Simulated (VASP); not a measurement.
Crystal: AlCo (rocksalt type).

```
CELL_PARAMETERS angstrom
0.00000 2.41380 2.41380
2.41380 0.00000 2.41380
2.41380 2.41380 0.00000
ATOMIC_POSITIONS crystal
Co 0.00000 0.00000 0.00000
Al 0.50000 0.50000 0.50000
```

```yaml
Program: VASP 6.6.1
Task: relaxation of cell and atoms
Functional: r2SCAN
Potentials_or_basis: VASP PAW PBE potentials, release 64 (Co, Al)
Cutoff: 600 eV
k_mesh: 15 × 15 × 15
Occupations: fermi-dirac, width 0.08 eV
Spin: no spin polarisation
```

At the start: pressure -6.8 GPa; volume 14.06 Å³/atom.

Task: How do energy, volume and symmetry change on relaxing?

Result: Over 3 steps the energy falls by 18.3 meV/atom and the volume is 13.25 Å³/atom (-5.8 %); space group Fm-3m (No. 225, to 0.1 Å) before and after.

Step by step:
| step | energy change (eV) | largest force (eV/Å) | pressure (GPa) | volume (Å³) |
| --- | --- | --- | --- | --- |
| 1 | 0.0000 | 0.0000 | -6.84 | 28.13 |
| 2 | -0.0271 | 0.0000 | 4.04 | 25.75 |
| 3 | -0.0365 | 0.0000 | -0.02 | 26.51 |

Final structure:
```cif
data_structure
_symmetry_space_group_name_H-M 'P 1'
_symmetry_Int_Tables_number 1
_cell_length_a 3.3469
_cell_length_b 3.3469
_cell_length_c 3.3469
_cell_angle_alpha 60.000
_cell_angle_beta 60.000
_cell_angle_gamma 60.000
_cell_volume 26.51
loop_
_atom_site_label
_atom_site_type_symbol
_atom_site_fract_x
_atom_site_fract_y
_atom_site_fract_z
_atom_site_occupancy
Co1 Co 0.00000 0.00000 0.00000 1
Al1 Al 0.50000 0.50000 0.50000 1
```

Caveat: the PAW data sets were made with another functional, which shifts forces and pressure a little; the run has no spin polarisation.

Timing: the r2SCAN cell relaxation behind this (2 atoms in its input) took 9.7 min of wall time on one MPI rank of Intel Xeon 8259CL. Launch command: `mpirun -np 1 vasp_std > vasp.out`. The host was shared, so the time is rough.
